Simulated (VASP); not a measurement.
A run of VASP 6.6.1 is set up as follows.

Contents of INCAR:

```
ALGO     = Normal         # electronic algorithm
DIPOL    = 0.5 0.5 0.500
EDIFF    = 1E-6           # SCF threshold, eV
EFIELD   = -0.1         
ENCUT    = 400            # plane-wave cutoff, eV
GGA      = CA             # functional
GGA_COMPAT= F            
IDIPOL   = 3            
ISIF     = 2              # what is computed and relaxed
ISMEAR   = -1             # smearing method
LASPH    = T              # aspherical terms in the spheres
LCHARG   = T              # write CHGCAR
LDIPOL   = T            
LELF     = T              # ELF
LREAL    = F              # projectors in reciprocal space
LVACPOTAV= T            
LVHAR    = T            
LWAVE    = F              # write WAVECAR
NBANDS   = 26             # bands
NELM     = 120            # most SCF steps
NELMDL   = -8           
PREC     = Accurate       # precision mode
SIGMA    = 0.1            # smearing width, eV
```

KPOINTS

```
k-points
0
Gamma
  4 4 1
```

POSCAR

```
HgS
1.0
    3.9467380000      0.0000000000      0.0000000000
    1.9733690000      3.4179753701      0.0000000000
    0.0000000000      0.0000000000     18.8337471242
Hg S
2 2
Direct
    0.0000000000      0.0000000000      0.3716732498
    0.3333333333      0.3333333333      0.5427755834
    0.6666666667      0.6666666667      0.4572244166
    1.0000000000      0.0000000000      0.6283267502
```

Potentials or basis: VASP PAW LDA potentials, release 64 (Hg, S).

The run is started by

```sh
$ cat potpaw_LDA.64/Hg/POTCAR potpaw_LDA.64/S/POTCAR > POTCAR
$ mpirun -np 1 vasp_std > vasp.out
```

(1) What does it give for the largest force?

(2) Estimate the band gap on the k mesh.

## Answers

(1) 1.614 eV/Å.

(2) zero (band 18 reaches -2.62 eV, above the bottom of band 19 at -2.96 eV).

Caveat: the k points lie up to 0.46 Å⁻¹ apart; spin-orbit coupling is left out, which moves the levels of the heavy elements.

Time and hardware: the LDA single point behind this (4 atoms in its input) took 23 s (wall time) on one MPI rank of Intel Xeon 6975P-C (Granite Rapids). The host was shared with other jobs.
